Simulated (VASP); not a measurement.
# GaP4 (F-43m) in VASP: single point with PBE

Aim: the single point of GaP4 with PBE.

Everything below comes from runs of VASP 6.6.1. Logs are shortened: lines on timing, memory, paths and dates and some standing lists are left out, and cuts for length are marked.

### Step 1. The cell of the first run

Symmetry: F-43m, No. 216, cubic system. The conventional cell has a = 9.903 Å, b = 9.903 Å, c = 9.903 Å, α = 90.00°, β = 90.00°, γ = 90.00°. Ga (site symmetry -43m) has 4 P at 2.91 Å within 3.8 Å. P (site symmetry 3m) has 3 P at 2.25 Å and 1 Ga at 2.91 Å within 3.0 Å.

### Step 2. Single point, PBE

The input, POSCAR:

```
GaP4
1.0
    0.0000000000      4.9512643819      4.9512643819
    4.9512643819      0.0000000000      4.9512643819
    4.9512643819      4.9512643819      0.0000000000
Ga P
1 4
Direct
    0.5000000000      0.5000000000      0.5000000000
    0.6698406307      0.9904781080      0.6698406307
    0.6698406307      0.6698406307      0.6698406307
    0.9904781080      0.6698406307      0.6698406307
    0.6698406307      0.6698406307      0.9904781080
```

The input, INCAR.step1:

```
PREC = Accurate
ENCUT = 520
EDIFF = 1E-6
ISMEAR = 0
SIGMA = 0.1
LREAL = F
LASPH = T
NELM = 80
ALGO = Normal
ISIF = 2
LWAVE = F
LCHARG = T
GGA = PE
NBANDS = 24
```

The input, KPOINTS.step1:

```
Automatic mesh
0
Gamma
  8 8 8
```

The input, INCAR.step2:

```
PREC = Accurate
ENCUT = 520
EDIFF = 1E-6
ISMEAR = -5
SIGMA = 0.1
LREAL = F
LASPH = T
NELM = 80
ALGO = Normal
ISIF = 2
LWAVE = F
LCHARG = F
GGA = PE
LORBIT = 11
NBANDS = 24
NEDOS = 1001
ICHARG = 11
```

The input, KPOINTS.step2:

```
Automatic mesh
0
Gamma
  12 12 12
```

Potentials or basis: VASP PAW PBE potentials, release 64 (Ga_d, P).

Command:

```
$ cat potpaw_PBE.64/Ga_d/POTCAR potpaw_PBE.64/P/POTCAR > POTCAR
$ cp INCAR.step1 INCAR
$ cp KPOINTS.step1 KPOINTS
$ mpirun -np 1 vasp_std > vasp.out
$ cp INCAR.step2 INCAR
$ cp KPOINTS.step2 KPOINTS
$ mpirun -np 1 vasp_std > vasp.out
```

OUTCAR:

```text
PREC = Accurate
   ENCUT = 520
   EDIFF = 1E-6
   ISMEAR = -5
   LREAL = F
   LASPH = T
   NELM = 80
   ISIF = 2
   GGA = PE
   LORBIT = 11
   ICHARG = 11

 ion  position               nearest neighbor table
   1  0.500  0.500  0.500-   5 2.91   2 2.91   4 2.91   3 2.91
   2  0.670  0.990  0.670-   3 2.25   4 2.25   5 2.25   1 2.91
   3  0.670  0.670  0.670-   2 2.25   4 2.25   5 2.25   1 2.91
   4  0.990  0.670  0.670-   2 2.25   3 2.25   5 2.25   1 2.91
   5  0.670  0.670  0.990-   2 2.25   3 2.25   4 2.25   1 2.91

  LATTYP: Found a face centered cubic cell.
 ALAT       =     9.9025287638

  Lattice vectors:

 A1 = (   0.0000000000,   4.9512643819,   4.9512643819)
 A2 = (   4.9512643819,   0.0000000000,   4.9512643819)
 A3 = (   4.9512643819,   4.9512643819,   0.0000000000)

Analysis of symmetry for initial positions (statically):
=====================================================================
 Subroutine PRICEL returns:
 Original cell was already a primitive cell.

 Routine SETGRP: Setting up the symmetry group for a
 face centered cubic supercell.

 Subroutine GETGRP returns: Found 24 space group operations
 (whereof 24 operations were pure point group operations)
 out of a pool of 48 trial point group operations.

The static configuration has the point symmetry T_d .

Analysis of symmetry for dynamics (positions and initial velocities):
=====================================================================
 Subroutine PRICEL returns:
 Original cell was already a primitive cell.

 Routine SETGRP: Setting up the symmetry group for a
 face centered cubic supercell.

 Subroutine GETGRP returns: Found 24 space group operations
 (whereof 24 operations were pure point group operations)
 out of a pool of 48 trial point group operations.

The dynamic configuration has the point symmetry T_d .

 Subroutine INISYM returns: Found 24 space group operations
 (whereof 24 operations are pure point group operations),
 and found     1 'primitive' translations

----------------------------------------------------------------------------------------

                                     Primitive cell

  volume of cell :     242.7607

  direct lattice vectors                    reciprocal lattice vectors
     0.000000000  4.951264382  4.951264382    -0.100984307  0.100984307  0.100984307
     4.951264382  0.000000000  4.951264382     0.100984307 -0.100984307  0.100984307
     4.951264382  4.951264382  0.000000000     0.100984307  0.100984307 -0.100984307

  length of vectors
     7.002145240  7.002145240  7.002145240     0.174909950  0.174909950  0.174909950

  position of ions in fractional coordinates (direct lattice)
     0.500000000  0.500000000  0.500000000
     0.669840631  0.990478108  0.669840631
     0.669840631  0.669840631  0.669840631
     0.990478108  0.669840631  0.669840631
     0.669840631  0.669840631  0.990478108

  ion indices of the primitive-cell ions
   primitive index   ion index
                 1           1
                 2           2
                 3           3
                 4           4
                 5           5

----------------------------------------------------------------------------------------

 KPOINTS: Automatic mesh

Automatic generation of k-mesh.
 Grid dimensions read from file:
 generate k-points for:   12   12   12

 Generating k-lattice:

  Cartesian coordinates                     Fractional coordinates (reciprocal lattice)
    -0.008415359  0.008415359  0.008415359     0.083333333  0.000000000  0.000000000
     0.008415359 -0.008415359  0.008415359     0.000000000  0.083333333  0.000000000
     0.008415359  0.008415359 -0.008415359     0.000000000  0.000000000  0.083333333

  Length of vectors
     0.014575829  0.014575829  0.014575829

  Shift w.r.t. Gamma in fractional coordinates (k-lattice)
     0.000000000  0.000000000  0.000000000

 TETIRR: Found    247 inequivalent tetrahedra from    10368

 Subroutine IBZKPT returns following result:
 ===========================================

 Found     72 irreducible k-points:

 Following reciprocal coordinates:
            Coordinates               Weight
  0.000000  0.000000  0.000000      1.000000
  0.083333  0.000000  0.000000      8.000000
  0.166667  0.000000  0.000000      8.000000
  0.250000  0.000000  0.000000      8.000000
  0.333333  0.000000  0.000000      8.000000
  0.416667  0.000000  0.000000      8.000000
[... 16 lines left out ...]
  0.500000  0.166667  0.000000     24.000000
 -0.416667  0.166667  0.000000     24.000000
 [... further k-points ...]
   k-points           NKPTS =     72   k-points in BZ     NKDIM =     72   number of bands    NBANDS=     24
   number of dos      NEDOS =   1001   number of ions     NIONS =      5
   total plane-waves  NPLWV = 157464
   dimension x,y,z NGX =    54 NGY =   54 NGZ =   54
   dimension x,y,z NGXF=   108 NGYF=  108 NGZF=  108
   ions per type =               1   4
   NGX,Y,Z   is equivalent  to a cutoff of  12.82, 12.82, 12.82 a.u.
   NGXF,Y,Z  is equivalent  to a cutoff of  25.64, 25.64, 25.64 a.u.
 SYSTEM =  unknown system
   PREC   = accura    normal or accurate (medium, high low for compatibility)
   ISTART =      0    job   : 0-new  1-cont  2-samecut
   ICHARG =     11    charge: 1-file 2-atom 10-const
   ISPIN  =      1    spin polarized calculation?
   LNONCOLLINEAR =      F non collinear calculations
   LSORBIT =      F    spin-orbit coupling
   LASPH  =      T    aspherical Exc in radial PAW
   ENCUT  =  520.0 eV  38.22 Ry    6.18 a.u.  13.02 13.02 13.02*2*pi/ulx,y,z
   NELM   =     80;   NELMIN=  2; NELMDL=  0     # of ELM steps
   EDIFF  = 0.1E-05   stopping-criterion for ELM
   LREAL  =      F    real-space projection
   EDIFFG = 0.1E-04   stopping-criterion for IOM
   NSW    =      0    number of steps for IOM
   IBRION =     -1    ionic relax: 0-MD 1-quasi-New 2-CG
   NFREE  =      0    steps in history (QN), initial steepest desc. (CG)
   ISIF   =      2    stress and relaxation
   ISYM   =      2    0-nonsym 1-usesym 2-fastsym
   POTIM  = 0.5000    time-step for ionic-motion
   TEBEG  =    0.0;   TEEND  =   0.0 temperature during run
   PSTRESS=    0.0 pullay stress
   NELECT =      33.0000    total number of electrons
   NUPDOWN=      -1.0000    fix difference up-down
   EMIN   =  10.00;   EMAX   =-10.00  energy-range for DOS
   EFERMI =   0.00;   METHOD = LEGACY
   ISMEAR =    -5;   SIGMA  =   0.10  broadening in eV -4-tet -1-fermi 0-gaus
   EFERMI_NEDOS =   21; number of points for ismear=-14 and -15
   IALGO  =     38    algorithm
   IMIX   =      4    mixing-type and parameters
     AMIX     =   0.40;   BMIX     =  1.00
     AMIX_MAG =   1.60;   BMIX_MAG =  1.00
  volume/ion in A,a.u.               =      48.55       327.65
  Fermi-wavevector in a.u.,A,eV,Ry     =   0.841757  1.590690  9.640472  0.708555
  Thomas-Fermi vector in A             =   1.956353
   LORBIT       =     11    0 simple, 1 ext, 2 COOP (PROOUT), +10 PAW based schemes
   GGA     = PE    functional components
   LHFCALC =     F    Hartree Fock is set to
   AEXX    =    0.0000 exact exchange contribution
   IVDW    =     0    specifies the selected vdW correction
   LEPSILON=     F    determine dielectric tensor
   LRPA    =     F    only Hartree local field effects (RPA)
 non-spin polarized calculation
 Fermi weights with tetrahedron method with Bloechl corrections
  energy-cutoff  :      520.00
  volume of cell :      242.76
 maximum number of plane-waves:      6588
 NGX is ok and might be reduce to    54

 number of electron      33.0000002 magnetization

 Free energy of the ion-electron system (eV)
  ---------------------------------------------------
  ext. energy  EPLUGINS =         0.00000000
  ---------------------------------------------------
  free energy    TOTEN  =       -22.10084343 eV

  energy without entropy =      -22.10084343  energy(sigma->0) =      -22.10084343

 E-fermi :   0.7332     XC(G=0):  -5.6117

 val. band max:        0.7203614957   @ k =  -0.3333   0.2500   0.0833
 cond. band min:       0.7374713465   @ k =   0.5000   0.3333   0.1667
 fundamental gap:      0.0171098508
 Fermi energy:         0.7331895744

 k-point     1 :       0.0000    0.0000    0.0000
  band No.  band energies     occupation
      1     -15.6459      2.00000
      2     -14.9506      2.00000
      3     -14.9506      2.00000
      4     -14.9506      2.00000
      5     -14.9381      2.00000
      6     -14.9381      2.00000
[... 16 lines left out ...]
     23       3.0097      0.00000
     24       3.0097      0.00000

 k-point     2 :       0.0833    0.0000    0.0000
  band No.  band energies     occupation
      1     -15.6456      2.00000
      2     -14.9505      2.00000
      3     -14.9505      2.00000
      4     -14.9501      2.00000
      5     -14.9381      2.00000
      6     -14.9381      2.00000
[... 16 lines left out ...]
     23       3.0880      0.00000
     24       3.1647      0.00000

 k-point     3 :       0.1667    0.0000    0.0000
  band No.  band energies     occupation
      1     -15.6448      2.00000
      2     -14.9505      2.00000
      3     -14.9505      2.00000
      4     -14.9489      2.00000
      5     -14.9381      2.00000
      6     -14.9381      2.00000
[... 16 lines left out ...]
     23       3.2080      0.00000
     24       3.4249      0.00000
[... 514 lines left out ...]
 k-point    23 :       0.5000    0.1667    0.0000
  band No.  band energies     occupation
      1     -15.6411      2.00000
      2     -14.9504      2.00000
      3     -14.9504      2.00000
      4     -14.9432      2.00000
      5     -14.9381      2.00000
      6     -14.9381      2.00000
[... 16 lines left out ...]
     23       3.7629      0.00000
     24       4.1502      0.00000

 k-point    24 :      -0.4167    0.1667    0.0000
  band No.  band energies     occupation
      1     -15.6410      2.00000
      2     -14.9504      2.00000
      3     -14.9504      2.00000
      4     -14.9430      2.00000
      5     -14.9381      2.00000
      6     -14.9381      2.00000
[... 16 lines left out ...]
     23       3.8293      0.00000
     24       4.1407      0.00000

 [... further k-points ...]
[... 5 lines left out ...]
  --------------------------------------------------------------------------------------
  -------------------------------------------------------------------------------------
  Total       -0.2075887     -0.2075887     -0.2075887      0.0000000      0.0000000      0.0000000
  in kB       -1.3700486     -1.3700486     -1.3700486      0.0000000      0.0000000      0.0000000
  external PRESSURE =      -1.3700486 kB  Pullay stress =       0.0000000 kB

 VOLUME and BASIS-vectors are now :
 -----------------------------------------------------------------------------
  energy-cutoff  :      520.00
  volume of cell :      242.76
      direct lattice vectors                 reciprocal lattice vectors
     0.000000000  4.951264382  4.951264382    -0.100984307  0.100984307  0.100984307
     4.951264382  0.000000000  4.951264382     0.100984307 -0.100984307  0.100984307
     4.951264382  4.951264382  0.000000000     0.100984307  0.100984307 -0.100984307

 POSITION                                       TOTAL-FORCE (eV/Angst)
 -----------------------------------------------------------------------------------
      4.95126      4.95126      4.95126        -0.000000     -0.000000     -0.000000
      8.22068      6.63312      8.22068        -0.072816      0.072816     -0.072816
      6.63312      6.63312      6.63312         0.072816      0.072816      0.072816
      6.63312      8.22068      8.22068         0.072816     -0.072816     -0.072816
      8.22068      8.22068      6.63312        -0.072816     -0.072816      0.072816
 -----------------------------------------------------------------------------------
    total drift:                               -0.000581     -0.000581     -0.000581

  FREE ENERGIE OF THE ION-ELECTRON SYSTEM (eV)
  ---------------------------------------------------
  free  energy   TOTEN  =       -22.1008434270 eV

  energy  without entropy=      -22.1008434270  energy(sigma->0) =      -22.10084343

 total charge

# of ion       s       p       d       tot
------------------------------------------
    1        1.198   0.300   9.929  11.427
    2        1.112   1.326   0.000   2.438
    3        1.112   1.326   0.000   2.438
    4        1.112   1.326   0.000   2.438
    5        1.112   1.326   0.000   2.438
--------------------------------------------------
tot          5.647   5.603   9.929  21.179
```

Run time: 5.9 min. Hardware: 1 thread of Intel Xeon 6975P-C (Granite Rapids), shared host; peak memory 0.61 GiB.

Results:

```yaml
Valence_electrons_inside_the_program's_atomic_spheres: Ga 11.43; P 2.44
```

Caveat: an odd number of electrons without spin polarisation forces a metal; a magnetic or distorted state may lie lower.
